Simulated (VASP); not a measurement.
# Sc6CoIrC8 (a cell with a defect) in VASP: single point with PBE+U

Aim: the single point of Sc6CoIrC8 (a cell with a defect) with PBE+U.

All numbers are computed with VASP 6.6.1; they aren't measurements. Logs are shortened: lines on timing, memory, paths and dates and some standing lists are left out, and cuts for length are marked.

### Step 1. The cell of the first run

The cell holds a defect, 16 atoms: a = 5.471 Å, b = 6.742 Å, c = 5.468 Å, α = 83.85°, β = 74.98°, γ = 66.13°.

### Step 2. Single point, PBE+U, collinear spin, ferromagnetic start

INCAR reads:

```
SYSTEM = Sc6CoIrC8
  PREC = Accurate
  ENCUT = 520
  EDIFF = 1E-6
  ISMEAR = -1
  SIGMA = 0.1
  LREAL = Auto
  LASPH = .True.
  NELM = 150
  ALGO = Normal
  ISIF = 2
  LWAVE = .False.
  LCHARG = .False.
  ISPIN = 2
  MAGMOM = 0 0 0 0 0 0 0 0 0 0 0 0 0 0 3 1
  LORBIT = 11
  LMAXMIX = 4
  LDAU = .True.
  LDAUTYPE = 1
  LDAUL = -1 -1 2 -1
  LDAUU = 0 0 7.73 0
  LDAUJ = 0 0 0.44 0
  LDAUPRINT = 1
  GGA = PE
  NELECT = 115.0
  ISYM = 0
  NBANDS = 76
```

KPOINTS reads:

```
Automatic mesh
0
Gamma
  4 3 4
  0.5 0 0.5
```

POSCAR reads:

```
Sc6CoIrC8
1.0
    5.4706070000      0.0030310000      0.0160310000
    2.7319900000     -6.1638990000      0.0004810000
    1.4326360000     -0.0058450000     -5.2766000000
C Sc Co Ir
8 6 1 1
Direct
    0.2875820000      0.2650650000      0.9192200000
    0.4487930000      0.2615230000      0.0889390000
    0.7102310000      0.7406830000      0.0860720000
    0.5488790000      0.7376240000      0.9149770000
    0.0420790000      0.7493260000      0.4029110000
    0.2129380000      0.7496180000      0.5784690000
    0.9594130000      0.2541270000      0.5758820000
    0.7850990000      0.2605590000      0.4243580000
    0.1881440000      0.6224090000      0.9929680000
    0.8064420000      0.3783400000      0.0012590000
    0.3023160000      0.3858920000      0.4940700000
    0.6976520000      0.6095560000      0.5123290000
    0.7579220000      0.0063980000      0.7612010000
    0.2268310000      0.0073050000      0.2377880000
    0.2612380000      0.0044340000      0.7294690000
    0.7285900000      0.0020940000      0.2645380000
```

Potentials or basis: VASP PAW PBE potentials, release 64 (C, Sc_sv, Co, Ir).

Launch:

```console
$ cat potpaw_PBE.64/C/POTCAR potpaw_PBE.64/Sc_sv/POTCAR potpaw_PBE.64/Co/POTCAR potpaw_PBE.64/Ir/POTCAR > POTCAR
$ mpirun -np 1 vasp_std > vasp.out
```

OUTCAR:

```text
SYSTEM = Sc6CoIrC8
   PREC = Accurate
   ENCUT = 520
   EDIFF = 1E-6
   ISMEAR = -1
   LREAL = Auto
   LASPH = .True.
   NELM = 150
   ISIF = 2
   ISPIN = 2
   LORBIT = 11
   GGA = PE
   NELECT = 115.0
   ISYM = 0

 ion  position               nearest neighbor table
   1  0.288  0.265  0.919-   2 1.43  15 2.20   9 2.30  10 2.36  11 2.37  14 2.38  13 2.44
   2  0.449  0.262  0.089-   1 1.43  16 2.14  11 2.28  10 2.31   9 2.35  13 2.40  14 2.44
   3  0.710  0.741  0.086-   4 1.45  16 2.15   9 2.33  10 2.35  12 2.40  13 2.43  14 2.50
   4  0.549  0.738  0.915-   3 1.45  15 2.21  12 2.27  10 2.33   9 2.33  14 2.45  13 2.48
   5  0.042  0.749  0.403-   6 1.50  16 2.11   9 2.31  14 2.34  12 2.35  11 2.36  13 2.50
   6  0.213  0.750  0.578-   5 1.50  15 2.12   9 2.33  12 2.37  11 2.37  13 2.41  14 2.42
   7  0.959  0.254  0.576-   8 1.40  15 2.11  12 2.28  11 2.31  13 2.36  14 2.37  10 2.38
   8  0.785  0.261  0.424-   7 1.40  16 2.19  12 2.28  10 2.35  14 2.36  11 2.36  13 2.40
   9  0.188  0.622  0.993-   1 2.30   5 2.31   6 2.33   4 2.33   3 2.33   2 2.35  15 2.93  16 2.96
                            11 3.10  11 3.10  10 3.12  13 3.12  10 3.13  14 3.15  12 3.28  12 3.38
  10  0.806  0.378  0.001-   2 2.31   4 2.33   3 2.35   8 2.35   1 2.36   7 2.38  16 2.91  15 2.93
                            12 3.02  14 3.07  13 3.08   9 3.12   9 3.13  12 3.15  11 3.31  11 3.35
  11  0.302  0.386  0.494-   2 2.28   7 2.31   5 2.36   8 2.36   6 2.37   1 2.37  15 2.82  16 2.83
                            12 3.01   9 3.10   9 3.10  12 3.12  14 3.25  13 3.29  10 3.31  10 3.35
  12  0.698  0.610  0.512-   4 2.27   8 2.28   7 2.28   5 2.35   6 2.37   3 2.40  15 2.87  16 2.89
                            11 3.01  10 3.02  11 3.12  10 3.15   9 3.28  13 3.29   9 3.38  14 3.41
  13  0.758  0.006  0.761-   7 2.36   8 2.40   2 2.40   6 2.41   3 2.43   1 2.44   4 2.48   5 2.50
                            15 2.71  16 2.71  16 2.77  15 2.77  10 3.08   9 3.12  11 3.29  12 3.29
  14  0.227  0.007  0.238-   5 2.34   8 2.36   7 2.37   1 2.38   6 2.42   2 2.44   4 2.45   3 2.50
                            16 2.71  15 2.74  15 2.74  16 2.77  10 3.07   9 3.15  11 3.25  13 3.31
  15  0.261  0.004  0.729-   7 2.11   6 2.12   1 2.20   4 2.21  13 2.71  14 2.74  14 2.74  13 2.77
                            11 2.82  12 2.87  10 2.93   9 2.93  16 3.10
  16  0.729  0.002  0.265-   5 2.11   2 2.14   3 2.15   8 2.19  14 2.71  13 2.71  13 2.77  14 2.77
                            11 2.83  12 2.89  10 2.91   9 2.96  15 3.10

IMPORTANT INFORMATION: All symmetrisations will be switched off!
NOSYMM: (Re-)initialisation of all symmetry stuff for point group C_1.

----------------------------------------------------------------------------------------

                                     Primitive cell

  volume of cell :     178.1134

  direct lattice vectors                    reciprocal lattice vectors
     5.470607000  0.003031000  0.016031000     0.182605206  0.080938932  0.049489009
     2.731990000 -6.163899000  0.000481000     0.000089267 -0.162195394  0.000203904
     1.432636000 -0.005845000 -5.276600000     0.000554787  0.000231118 -0.189365604

  length of vectors
     5.470631328  6.742211838  5.467630898     0.205778847  0.162195546  0.189366557

  position of ions in fractional coordinates (direct lattice)
     0.287582000  0.265065000  0.919220000
     0.448793000  0.261523000  0.088939000
     0.710231000  0.740683000  0.086072000
     0.548879000  0.737624000  0.914977000
     0.042079000  0.749326000  0.402911000
     0.212938000  0.749618000  0.578469000
[... 8 lines left out ...]
     0.261238000  0.004434000  0.729469000
     0.728590000  0.002094000  0.264538000

  ion indices of the primitive-cell ions
   primitive index   ion index
                 1           1
                 2           2
                 3           3
                 4           4
                 5           5
                 6           6
[... 8 lines left out ...]
                15          15
                16          16

----------------------------------------------------------------------------------------

 KPOINTS: Automatic mesh

Automatic generation of k-mesh.
 Grid dimensions read from file:
 generate k-points for:    4    3    4

 Generating k-lattice:

  Cartesian coordinates                     Fractional coordinates (reciprocal lattice)
     0.045651301  0.020234733  0.012372252     0.250000000  0.000000000  0.000000000
     0.000029756 -0.054065131  0.000067968    -0.000000000  0.333333333 -0.000000000
     0.000138697  0.000057779 -0.047341401    -0.000000000  0.000000000  0.250000000

  Length of vectors
[... 104 lines left out ...]
 -0.0008  0.0010  0.9255  0.0137  0.0143
 -0.0017  0.0006  0.0137  0.9405  0.0042
 -0.0006 -0.0002  0.0143  0.0042  0.9339

spin component  2

  0.4092  0.3652 -0.0001 -0.0067  0.0060
  0.3652  0.6159 -0.0016 -0.0005 -0.0076
 -0.0001 -0.0016  0.6852 -0.3264 -0.1304
 -0.0067 -0.0005 -0.3264  0.3493 -0.2513
  0.0060 -0.0076 -0.1304 -0.2513  0.8002

 occupancies and eigenvectors

  o =  0.0445  v =  0.0000  0.0000  0.0000  0.0000  0.0000  0.0066  0.0025  0.4808  0.8038  0.3502      0.0000  0.0000  0.0000  0.0000  0.0000  0.0000  0.0000  0.0000  0.0000  0.0000
  o =  0.1328  v =  0.0000  0.0000  0.0000  0.0000  0.0000  0.7975 -0.6032 -0.0030  0.0030 -0.0134      0.0000  0.0000  0.0000  0.0000  0.0000  0.0000  0.0000  0.0000  0.0000  0.0000
  o =  0.8738  v =  0.0000  0.0000  0.0000  0.0000  0.0000  0.0478  0.0585 -0.8326  0.2963  0.4618      0.0000  0.0000  0.0000  0.0000  0.0000  0.0000  0.0000  0.0000  0.0000  0.0000
  o =  0.8923  v =  0.0000  0.0000  0.0000  0.0000  0.0000 -0.6014 -0.7954 -0.0606  0.0282  0.0356      0.0000  0.0000  0.0000  0.0000  0.0000  0.0000  0.0000  0.0000  0.0000  0.0000
  o =  0.9119  v =  0.0178  0.0682 -0.8188  0.3219  0.4700  0.0000  0.0000  0.0000  0.0000  0.0000      0.0000  0.0000  0.0000  0.0000  0.0000  0.0000  0.0000  0.0000  0.0000  0.0000
  o =  0.9164  v =  0.0000  0.0000  0.0000  0.0000  0.0000  0.0095 -0.0095  0.2681 -0.5151  0.8140      0.0000  0.0000  0.0000  0.0000  0.0000  0.0000  0.0000  0.0000  0.0000  0.0000
  o =  0.9195  v = -0.9680  0.2395 -0.0234 -0.0701  0.0093  0.0000  0.0000  0.0000  0.0000  0.0000      0.0000  0.0000  0.0000  0.0000  0.0000  0.0000  0.0000  0.0000  0.0000  0.0000
  o =  0.9226  v = -0.2411 -0.9676 -0.0554  0.0448  0.0223  0.0000  0.0000  0.0000  0.0000  0.0000      0.0000  0.0000  0.0000  0.0000  0.0000  0.0000  0.0000  0.0000  0.0000  0.0000
  o =  0.9330  v =  0.0435 -0.0337  0.1511 -0.6696  0.7251  0.0000  0.0000  0.0000  0.0000  0.0000      0.0000  0.0000  0.0000  0.0000  0.0000  0.0000  0.0000  0.0000  0.0000  0.0000
  o =  0.9553  v = -0.0508  0.0234  0.5505  0.6641  0.5028  0.0000  0.0000  0.0000  0.0000  0.0000      0.0000  0.0000  0.0000  0.0000  0.0000  0.0000  0.0000  0.0000  0.0000  0.0000

 number of electron     115.0000005 magnetization       1.3895029

 Free energy of the ion-electron system (eV)
  ---------------------------------------------------
  ext. energy  EPLUGINS =         0.00000000
  ---------------------------------------------------
  free energy    TOTEN  =      -136.67121036 eV

  energy without entropy =     -136.52800728  energy(sigma->0) =     -136.59960882

 E-fermi :   7.0728     XC(G=0): -12.0547

 val. band max:        7.0658643070   @ k =  -0.1250   0.3333   0.1250
 cond. band min:       7.1017749225   @ k =  -0.3750  -0.0000   0.3750
 fundamental gap:      0.0359106155
 Fermi energy:         7.0727639363

 spin component 1

 k-point     1 :       0.1250    0.0000    0.1250
  band No.  band energies     occupation
      1     -41.7887      1.00000
      2     -41.7041      1.00000
      3     -41.6798      1.00000
      4     -41.5991      1.00000
      5     -41.5495      1.00000
      6     -41.5394      1.00000
[... 1717 lines left out ...]
     68       9.8423      0.00000
     69       9.9862      0.00000
 Fermi energy:         7.0727639363

 spin component 2

 k-point     1 :       0.1250    0.0000    0.1250
  band No.  band energies     occupation
      1     -41.7935      1.00000
      2     -41.7135      1.00000
      3     -41.6895      1.00000
      4     -41.6166      1.00000
      5     -41.5668      1.00000
      6     -41.5507      1.00000
[... 1717 lines left out ...]
     68      10.1636      0.00000
     69      10.3831      0.00000
 [bands above 69 left out]

------------------------ aborting loop because EDIFF is reached ----------------------------------------

  FORCE on cell =-STRESS in cart. coord.  units (eV):
  Direction    XX          YY          ZZ          XY          YZ          ZX
  --------------------------------------------------------------------------------------
  -------------------------------------------------------------------------------------
  Total        2.3539366     -2.2290016      1.4054769      0.6553027     -0.8951548     -2.2691278
  in kB       21.1742861    -20.0504622     12.6426389      5.8946221     -8.0521554    -20.4114080
  external PRESSURE =       4.5888210 kB  Pullay stress =       0.0000000 kB

 VOLUME and BASIS-vectors are now :
 -----------------------------------------------------------------------------
  energy-cutoff  :      520.00
  volume of cell :      178.11
      direct lattice vectors                 reciprocal lattice vectors
     5.470607000  0.003031000  0.016031000     0.182605206  0.080938932  0.049489009
     2.731990000 -6.163899000  0.000481000     0.000089267 -0.162195394  0.000203904
     1.432636000 -0.005845000 -5.276600000     0.000554787  0.000231118 -0.189365604

 POSITION                                       TOTAL-FORCE (eV/Angst)
 -----------------------------------------------------------------------------------
      3.61431     -1.63834     -4.84562         0.479532      0.053849     -0.369265
      3.29707     -1.61116     -0.46198        -0.743213      0.192520      0.708402
      6.03224     -4.56385     -0.44243        -1.165122     -0.295329      0.612713
      6.32871     -4.55032     -4.81881         1.360553     -0.271334     -1.247115
      2.85457     -4.62100     -2.12497         1.435060      0.130752     -1.847446
      4.04158     -4.62331     -3.04858        -2.037983      0.411100      1.423225
[... 8 lines left out ...]
      2.48631     -0.03080     -3.84493         0.430661      0.219855     -0.157732
      4.37054     -0.01225     -1.38418         0.264286      0.080426      0.131590
 -----------------------------------------------------------------------------------
    total drift:                               -0.006379      0.015555      0.001534

  FREE ENERGIE OF THE ION-ELECTRON SYSTEM (eV)
  ---------------------------------------------------
  free  energy   TOTEN  =      -136.6712103563 eV

  energy  without entropy=     -136.5280072835  energy(sigma->0) =     -136.59960882

 total charge

# of ion       s       p       d       tot
------------------------------------------
    1        0.872   1.554   0.000   2.426
    2        0.869   1.577   0.000   2.447
    3        0.866   1.537   0.000   2.403
    4        0.873   1.543   0.000   2.415
    5        0.863   1.532   0.000   2.395
    6        0.868   1.511   0.000   2.379
[... 8 lines left out ...]
   15        0.410   0.502   7.469   8.382
   16        0.724   0.857   7.028   8.609
--------------------------------------------------
tot         21.343  51.178  21.547  94.068

 magnetization (x)

# of ion       s       p       d       tot
------------------------------------------
    1       -0.002  -0.031   0.000  -0.033
    2        0.000   0.002   0.000   0.002
    3        0.000   0.002   0.000   0.002
    4       -0.003  -0.033   0.000  -0.035
    5        0.000   0.000   0.000   0.000
    6       -0.004  -0.040   0.000  -0.044
[... 8 lines left out ...]
   15        0.018   0.014   1.780   1.812
   16        0.000  -0.011  -0.024  -0.035
--------------------------------------------------
tot          0.001  -0.138   1.665   1.528
```

Wall time 46 min (1 thread of Intel Xeon Platinum 8488C (Sapphire Rapids), shared host); peak memory 0.61 GiB.

Results:

- Free energy: -136.6712 eV
- Largest force: 2.520 eV/Å
- Net moment: 1.39 μB per cell
- Site moments: C -0.03, +0.00, -0.04 (each value once); Sc -0.01, -0.02, -0.03 (each value once); Co +1.81; Ir -0.04 μB
- Valence electrons inside the program's atomic spheres: C 2.43, 2.45, 2.40, 2.42, 2.38, 2.47, 2.46 (each value once); Sc 9.61, 9.60, 9.62, 9.64 (each value once); Co 8.38; Ir 8.61

Forces on the atoms (eV/Å):
```
C    0.480  0.054 -0.369
C   -0.743  0.193  0.708
C   -1.165 -0.295  0.613
C    1.361 -0.271 -1.247
C    1.435  0.131 -1.847
C   -2.038  0.411  1.423
C   -0.254 -0.361 -0.222
C   -0.633  0.286  0.305
Sc   0.227 -0.152  0.201
Sc   0.608 -0.185  0.072
Sc   0.292  0.027 -0.653
Sc  -0.694 -1.297  0.588
Sc  -0.783  0.541  0.574
Sc   1.213  0.619 -0.120
Co   0.431  0.220 -0.158
Ir   0.264  0.080  0.132
```

Levels at points of the mesh, in eV from the Fermi level:
Spin up:
| k point | band 55 | band 56 | band 57 | band 58 | band 59 | band 60 | band 61 | band 62 |
| --- | --- | --- | --- | --- | --- | --- | --- | --- |
| (0.12, 0.00, 0.12) | -1.12 | -1.00 | -0.44 | -0.18 | 0.09 | 0.18 | 0.67 | 1.16 |
Spin down:
```tsv
k point	band 53	band 54	band 55	band 56	band 57	band 58	band 59	band 60	band 61	band 62
(0.12, 0.00, 0.12)	-1.42	-1.13	-0.64	-0.20	-0.04	0.17	0.63	1.17	1.30	1.68
```

Eigenvalues of the final occupation matrices:
| site | spin | trace | eigenvalues |
| --- | --- | --- | --- |
| site 15 d | 1 | 4.64 | 0.91 0.92 0.92 0.93 0.96 |
| site 15 d | 2 | 2.86 | 0.04 0.13 0.87 0.89 0.92 |

Caveat: the cell carries a net charge on a neutralising background, which shifts energy and pressure; the cell is charged against a uniform background, so pressure and absolute levels hang on convention; spin-orbit coupling is left out, which moves the levels of the heavy elements; the U is typed as a test and isn't derived for this compound. The state reached can hang on the start; a lower one may exist.
